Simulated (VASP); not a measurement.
# Al16Co15 (a cell with a defect) in VASP: single point with PBE

Aim: the single point of Al16Co15 (a cell with a defect) with PBE.

Everything below comes from runs of VASP 6.6.1. Logs are shortened: lines on timing, memory, paths and dates and some standing lists are left out, and cuts for length are marked.

### 1 The cell of the first run

The cell holds a defect, 31 atoms: a = 8.065 Å, b = 8.065 Å, c = 8.065 Å, α = 60.00°, β = 60.00°, γ = 60.00°.

### 2 Single point, PBE

INCAR reads:

```
PREC = Accurate
ENCUT = 520
EDIFF = 1E-6
ISMEAR = 1
SIGMA = 0.1
LREAL = Auto
LASPH = True
NELM = 120
ALGO = Normal
ISIF = 2
LWAVE = False
LCHARG = True
GGA = PE
LELF = True
LVHAR = True
NBANDS = 112
GGA_COMPAT = False
```

KPOINTS reads:

```
Automatic mesh
0
Gamma
  1 1 1
```

POSCAR reads:

```
Al16Co15
1.0
    0.0000000000      5.7030923000      5.7030923000
    5.7030923000      0.0000000000      5.7030923000
    5.7030923000      5.7030923000      0.0000000000
Al Co
16 15
Direct
    0.0021969660      0.0022532513     -0.0106807845
    0.2529753902      0.2522729643      0.2296773279
    0.0023103256      0.0023650327      0.5050514438
    0.2529834560      0.2523043507      0.7634561692
   -0.0039080553      0.5018174088      0.0004427423
    0.2512983176      0.7396109476      0.2540133359
   -0.0154825655      0.5206725306      0.4969464548
    0.2441220353      0.7599176503      0.7474375787
    0.5019888947     -0.0040869056      0.0004441450
    0.7401354875      0.2517153720      0.2535429770
    0.5183877175     -0.0130274939      0.4968509803
    0.7604688425      0.2446069477      0.7469204032
    0.4956515433      0.4956117403      0.0096641431
    0.7486466596      0.7492551015      0.2476230308
    0.4957560480      0.4957153683      0.4979078631
    0.7486435035      0.7492573809      0.7534379200
    0.1204877922      0.1203341913      0.1289028761
    0.1812872641      0.1840364744      0.5665126619
    0.3782460263      0.3779795042      0.8712082391
    0.1220773684      0.6285685574      0.1209716525
    0.3752617681      0.8737206480      0.3740312076
    0.1220840315      0.6286383441      0.6272652294
    0.3752339761      0.8736435846      0.8759272579
    0.6287216323      0.1222779614      0.1206493712
    0.8738086704      0.3756732992      0.3739021548
    0.6287876491      0.1222850628      0.6272341060
    0.8737254700      0.3756477867      0.8755623682
    0.6231402743      0.6231579840      0.1263101598
    0.8774642311      0.8787642276      0.3713766828
    0.6197193231      0.6210922625      0.6290724946
    0.8731252693      0.8731577078      0.8763166958
```

Potentials or basis: VASP PAW PBE potentials, release 64 (Al, Co).

Started as:

```bash
cat potpaw_PBE.64/Al/POTCAR potpaw_PBE.64/Co/POTCAR > POTCAR
mpirun -np 1 vasp_gam > vasp.out
```

OUTCAR:

```text
PREC = Accurate
   ENCUT = 520
   EDIFF = 1E-6
   ISMEAR = 1
   LREAL = Auto
   LASPH = True
   NELM = 120
   ISIF = 2
   GGA = PE

 ion  position               nearest neighbor table
   1  0.002  0.002  0.989-  31 2.45  23 2.46  24 2.46  27 2.46  20 2.46  17 2.48  29 2.52  12 2.76
                             8 2.76  18 2.84   4 2.86  14 2.89  10 2.93   6 2.93
   2  0.253  0.252  0.230-  18 2.30  19 2.36  17 2.41  24 2.48  20 2.48  21 2.50  25 2.50   9 2.77
                             5 2.78  13 2.78   3 2.86  11 3.04   7 3.05
   3  0.002  0.002  0.505-  31 2.45  21 2.46  25 2.46  26 2.46  22 2.46  17 2.48  29 2.52  12 2.76
                             8 2.76  18 2.83   2 2.86  16 2.89  10 2.93   6 2.93
   4  0.253  0.252  0.763-  18 2.30  19 2.36  17 2.41  26 2.48  22 2.48  23 2.50  27 2.50   9 2.77
                             5 2.78  15 2.78   1 2.86  11 3.03   7 3.05
   5  0.996  0.502  0.000-  31 2.45  28 2.46  22 2.46  20 2.46  27 2.46  25 2.46  17 2.51  19 2.52
                             2 2.78   4 2.78  16 2.82  14 2.82  10 2.89   8 2.89
   6  0.251  0.740  0.254-  28 2.45  22 2.46  20 2.46  29 2.46  23 2.49  21 2.49  17 2.51   7 2.78
                            13 2.79  15 2.79   9 2.89   1 2.93   3 2.93
   7  0.985  0.521  0.497-  18 2.29  29 2.36  30 2.41  22 2.48  20 2.48  27 2.50  25 2.50  16 2.77
                            14 2.77   6 2.78  12 2.86   4 3.05   2 3.05
   8  0.244  0.760  0.747-  31 2.44  23 2.46  22 2.46  21 2.46  20 2.46  30 2.48  19 2.52   3 2.76
                             1 2.76  18 2.85  11 2.87   5 2.89  15 2.93  13 2.93
   9  0.502  0.996  0.000-  31 2.44  28 2.45  26 2.46  24 2.46  23 2.46  21 2.46  17 2.51  19 2.52
                             2 2.77   4 2.77  16 2.82  14 2.82   6 2.89  12 2.89
  10  0.740  0.252  0.254-  28 2.45  29 2.46  26 2.46  24 2.46  27 2.49  25 2.49  17 2.50  11 2.78
                            13 2.79  15 2.79   5 2.89   1 2.93   3 2.93
  11  0.518  0.987  0.497-  18 2.30  29 2.37  30 2.41  26 2.48  24 2.48  23 2.50  21 2.50  16 2.78
                            14 2.78  10 2.78   8 2.87   4 3.03   2 3.04
  12  0.760  0.245  0.747-  31 2.45  27 2.46  25 2.46  26 2.46  24 2.46  30 2.48  19 2.52   3 2.76
                             1 2.76  18 2.83   7 2.86   9 2.89  15 2.93  13 2.93
  13  0.496  0.496  0.010-  28 2.45  24 2.46  19 2.46  20 2.46  23 2.49  27 2.49  30 2.51   2 2.78
                             6 2.79  10 2.79  16 2.89   8 2.93  12 2.93
  14  0.749  0.749  0.248-  31 2.45  28 2.46  24 2.46  21 2.46  20 2.46  25 2.46  30 2.51  29 2.52
                             7 2.77  11 2.78   9 2.82   5 2.82  15 2.89   1 2.89
  15  0.496  0.496  0.498-  28 2.45  19 2.46  26 2.46  22 2.46  21 2.49  25 2.49  30 2.51   4 2.78
                             6 2.79  10 2.79  14 2.89   8 2.93  12 2.93
  16  0.749  0.749  0.753-  31 2.44  28 2.46  26 2.46  23 2.46  22 2.46  27 2.46  30 2.51  29 2.52
                             7 2.77  11 2.78   9 2.82   5 2.82  13 2.89   3 2.89
  17  0.120  0.120  0.129-   2 2.41   4 2.41   1 2.48   3 2.48  10 2.50   6 2.51   5 2.51   9 2.51
                            29 2.76  23 2.85  21 2.85  27 2.85  25 2.85  19 2.94
  18  0.181  0.184  0.567-   7 2.29   2 2.30   4 2.30  11 2.30  12 2.83   3 2.83   1 2.84   8 2.85
                            25 2.93  27 2.93  21 2.94  23 2.95
  19  0.378  0.378  0.871-   2 2.36   4 2.36  15 2.46  13 2.46   8 2.52   9 2.52   5 2.52  12 2.52
                            30 2.76  26 2.85  24 2.85  22 2.85  20 2.85  17 2.94
  20  0.122  0.629  0.121-   5 2.46  14 2.46   6 2.46   8 2.46   1 2.46  13 2.46   7 2.48   2 2.48
                            31 2.82  23 2.84  19 2.85  29 2.86  25 2.86
  21  0.375  0.874  0.374-   3 2.46  14 2.46   8 2.46   9 2.46  15 2.49   6 2.49   2 2.50  11 2.50
                            28 2.84  22 2.84  30 2.85  17 2.85  24 2.86  18 2.94
  22  0.122  0.629  0.627-   5 2.46  16 2.46   6 2.46   8 2.46   3 2.46  15 2.46   7 2.48   4 2.48
                            31 2.81  21 2.84  19 2.85  29 2.85  27 2.86
  23  0.375  0.874  0.876-   1 2.46  16 2.46   8 2.46   9 2.46  13 2.49   6 2.49   4 2.50  11 2.50
                            28 2.84  20 2.84  30 2.85  17 2.85  26 2.86  18 2.95
  24  0.629  0.122  0.121-  14 2.46   9 2.46   1 2.46  13 2.46  12 2.46  10 2.46   2 2.48  11 2.48
                            31 2.81  27 2.84  29 2.85  19 2.85  21 2.86
  25  0.874  0.376  0.374-  12 2.46   5 2.46   3 2.46  14 2.46  10 2.49  15 2.49   7 2.50   2 2.50
                            28 2.84  26 2.84  17 2.85  30 2.86  20 2.86  18 2.93
  26  0.629  0.122  0.627-  16 2.46   9 2.46   3 2.46  15 2.46  12 2.46  10 2.46   4 2.48  11 2.48
                            31 2.81  25 2.84  29 2.85  19 2.85  23 2.86
  27  0.874  0.376  0.876-  12 2.46   5 2.46   1 2.46  16 2.46  10 2.49  13 2.49   7 2.50   4 2.50
                            28 2.84  24 2.84  17 2.85  30 2.85  22 2.86  18 2.93
  28  0.623  0.623  0.126-  10 2.45  15 2.45  13 2.45   6 2.45   9 2.45  16 2.46  14 2.46   5 2.46
                            27 2.84  25 2.84  21 2.84  23 2.84  31 2.85
  29  0.877  0.879  0.371-   7 2.36  11 2.37  10 2.46   6 2.46  16 2.52  14 2.52   1 2.52   3 2.52
                            17 2.76  26 2.85  24 2.85  22 2.85  20 2.86  30 2.94
  30  0.620  0.621  0.629-   7 2.41  11 2.41   8 2.48  12 2.48  15 2.51  13 2.51  14 2.51  16 2.51
                            19 2.76  23 2.85  21 2.85  27 2.85  25 2.86  29 2.94
  31  0.873  0.873  0.876-   9 2.44   8 2.44  16 2.44  14 2.45   5 2.45   1 2.45   3 2.45  12 2.45
                            26 2.81  24 2.81  22 2.81  20 2.82  28 2.85

  LATTYP: Found a face centered cubic cell.
 ALAT       =    11.4061846000

  Lattice vectors:

 A1 = (   0.0000000000,   5.7030923000,   5.7030923000)
 A2 = (   5.7030923000,   0.0000000000,   5.7030923000)
 A3 = (   5.7030923000,   5.7030923000,   0.0000000000)

[... 139 lines left out ...]
 Following reciprocal coordinates:
            Coordinates               Weight
  0.000000  0.000000  0.000000      1.000000
   k-points           NKPTS =      1   k-points in BZ     NKDIM =      1   number of bands    NBANDS=    112
   number of dos      NEDOS =    301   number of ions     NIONS =     31
   total plane-waves  NPLWV = 216000
   dimension x,y,z NGX =    60 NGY =   60 NGZ =   60
   dimension x,y,z NGXF=   120 NGYF=  120 NGZF=  120
   ions per type =              16  15
   NGX,Y,Z   is equivalent  to a cutoff of  12.37, 12.37, 12.37 a.u.
   NGXF,Y,Z  is equivalent  to a cutoff of  24.73, 24.73, 24.73 a.u.
 SYSTEM =  unknown system
   PREC   = accura    normal or accurate (medium, high low for compatibility)
   ISTART =      0    job   : 0-new  1-cont  2-samecut
   ICHARG =      2    charge: 1-file 2-atom 10-const
   ISPIN  =      1    spin polarized calculation?
   LNONCOLLINEAR =      F non collinear calculations
   LSORBIT =      F    spin-orbit coupling
   LASPH  =      T    aspherical Exc in radial PAW
   ENCUT  =  520.0 eV  38.22 Ry    6.18 a.u.  15.00 15.00 15.00*2*pi/ulx,y,z
   NELM   =    120;   NELMIN=  2; NELMDL= -5     # of ELM steps
   EDIFF  = 0.1E-05   stopping-criterion for ELM
   LREAL  =      T    real-space projection
   EDIFFG = 0.1E-04   stopping-criterion for IOM
   NSW    =      0    number of steps for IOM
   IBRION =     -1    ionic relax: 0-MD 1-quasi-New 2-CG
   NFREE  =      0    steps in history (QN), initial steepest desc. (CG)
   ISIF   =      2    stress and relaxation
   ISYM   =      2    0-nonsym 1-usesym 2-fastsym
   POTIM  = 0.5000    time-step for ionic-motion
   TEBEG  =    0.0;   TEEND  =   0.0 temperature during run
   PSTRESS=    0.0 pullay stress
   NELECT =     183.0000    total number of electrons
   NUPDOWN=      -1.0000    fix difference up-down
   EMIN   =  10.00;   EMAX   =-10.00  energy-range for DOS
   EFERMI =   0.00;   METHOD = LEGACY
   ISMEAR =     1;   SIGMA  =   0.10  broadening in eV -4-tet -1-fermi 0-gaus
   EFERMI_NEDOS =   21; number of points for ismear=-14 and -15
   IALGO  =     38    algorithm
   IMIX   =      4    mixing-type and parameters
     AMIX     =   0.40;   BMIX     =  1.00
     AMIX_MAG =   1.60;   BMIX_MAG =  1.00
  volume/ion in A,a.u.               =      11.97        80.76
  Fermi-wavevector in a.u.,A,eV,Ry     =   1.293515  2.444389 22.765010  1.673181
  Thomas-Fermi vector in A             =   2.425156
   LORBIT       =      0    0 simple, 1 ext, 2 COOP (PROOUT), +10 PAW based schemes
   GGA     = PE    functional components
   LHFCALC =     F    Hartree Fock is set to
   AEXX    =    0.0000 exact exchange contribution
   IVDW    =     0    specifies the selected vdW correction
   LEPSILON=     F    determine dielectric tensor
   LRPA    =     F    only Hartree local field effects (RPA)
 non-spin polarized calculation
 Methfessel and Paxton  Order N= 1 SIGMA  =   0.10
  energy-cutoff  :      520.00
  volume of cell :      370.99
 maximum number of plane-waves:      4921
 NGX is ok and might be reduce to    60

 number of electron     183.0000001 magnetization

 Free energy of the ion-electron system (eV)
  ---------------------------------------------------
  ext. energy  EPLUGINS =         0.00000000
  ---------------------------------------------------
  free energy    TOTEN  =      -185.54214540 eV

  energy without entropy =     -185.46434097  energy(sigma->0) =     -185.51621059

 E-fermi :   9.8983     XC(G=0): -12.0457

 val. band max:        9.8904329655   @ k =   0.0000   0.0000   0.0000
 cond. band min:       9.8994354833   @ k =   0.0000   0.0000   0.0000
 fundamental gap:      0.0090025178
 Fermi energy:         9.8983135920

 k-point     1 :       0.0000    0.0000    0.0000
  band No.  band energies     occupation
      1      -0.7904      2.00000
      2       2.2267      2.00000
      3       2.4536      2.00000
      4       2.4537      2.00000
      5       2.5160      2.00000
      6       2.5161      2.00000
[... 95 lines left out ...]
    102      12.7149      0.00000
    103      12.7675      0.00000
 [bands above 103 left out]

------------------------ aborting loop because EDIFF is reached ----------------------------------------

  FORCE on cell =-STRESS in cart. coord.  units (eV):
  Direction    XX          YY          ZZ          XY          YZ          ZX
  --------------------------------------------------------------------------------------
  -------------------------------------------------------------------------------------
  Total       -3.6430443     -3.6462435     -7.6004388     -0.0019885      0.0058552     -0.0032852
  in kB      -15.7330831    -15.7468994    -32.8237391     -0.0085876      0.0252868     -0.0141878
  external PRESSURE =     -21.4345739 kB  Pullay stress =       0.0000000 kB

 VOLUME and BASIS-vectors are now :
 -----------------------------------------------------------------------------
  energy-cutoff  :      520.00
  volume of cell :      370.99
      direct lattice vectors                 reciprocal lattice vectors
     0.000000000  5.703092300  5.703092300    -0.087671736  0.087671736  0.087671736
     5.703092300  0.000000000  5.703092300     0.087671736 -0.087671736  0.087671736
     5.703092300  5.703092300  0.000000000     0.087671736  0.087671736 -0.087671736

 POSITION                                       TOTAL-FORCE (eV/Angst)
 -----------------------------------------------------------------------------------
      5.65503      5.65471      0.02538        -0.021257     -0.027335      0.106835
      2.74861      2.75261      2.88148         0.313668      0.280270      0.327791
      2.89384      2.89353      0.02666         0.025351      0.019497      0.103293
      5.79298      5.79685      2.88170        -0.270212     -0.302642      0.327452
      2.86444      5.68333      8.54272        -0.012226      0.012903      0.087297
      5.66673      2.88184      5.65125         0.044591     -0.047391      0.094935
[... 23 lines left out ...]
      7.12980      7.12197      7.07646        -0.005676      0.005823      0.172281
      9.97741      9.97723      9.95921         0.002691     -0.003956      0.059141
 -----------------------------------------------------------------------------------
    total drift:                                0.002668     -0.001118      0.006399

  FREE ENERGIE OF THE ION-ELECTRON SYSTEM (eV)
  ---------------------------------------------------
  free  energy   TOTEN  =      -185.5421453977 eV

  energy  without entropy=     -185.4643409659  energy(sigma->0) =     -185.51621059
```

Run time: 5.5 min. Hardware: 1 thread of Intel Xeon 8481C, shared host; peak memory 0.47 GiB.

Results:

| Item | Value |
| --- | --- |
| Free energy | -185.5421 eV |
| Pressure | -2.1 GPa |
| Largest force | 4.196 eV/Å |
| Band gap on the k mesh | zero (an odd number of electrons rules out a gap without spin polarisation) |

Forces on the atoms (eV/Å):
```
Al  -0.021 -0.027  0.107
Al   0.314  0.280  0.328
Al   0.025  0.019  0.103
Al  -0.270 -0.303  0.327
Al  -0.012  0.013  0.087
Al   0.045 -0.047  0.095
Al  -0.318  0.309  0.329
Al   0.029 -0.029  0.117
Al   0.019 -0.018  0.086
Al  -0.039  0.037  0.075
Al   0.266 -0.274  0.325
Al  -0.017  0.019  0.094
Al  -0.041 -0.044  0.089
Al   0.011  0.018  0.088
Al   0.043  0.039  0.084
Al  -0.018 -0.011  0.087
Co   0.001  0.001  0.172
Co  -0.026  0.039 -4.195
Co   0.001  0.001  0.048
Co  -0.001 -0.116  0.159
Co   0.042  0.001  0.155
Co   0.114  0.001  0.159
Co  -0.001 -0.044  0.155
Co  -0.106  0.000  0.159
Co  -0.001  0.028  0.151
Co   0.000  0.104  0.159
Co  -0.031  0.001  0.152
Co   0.003 -0.004  0.024
Co  -0.006  0.005  0.049
Co  -0.006  0.006  0.172
Co   0.003 -0.004  0.059
```

Caveat: the k points lie up to 0.95 Å⁻¹ apart, too coarse for converged energies and pressures of a metal; the run has no spin polarisation.
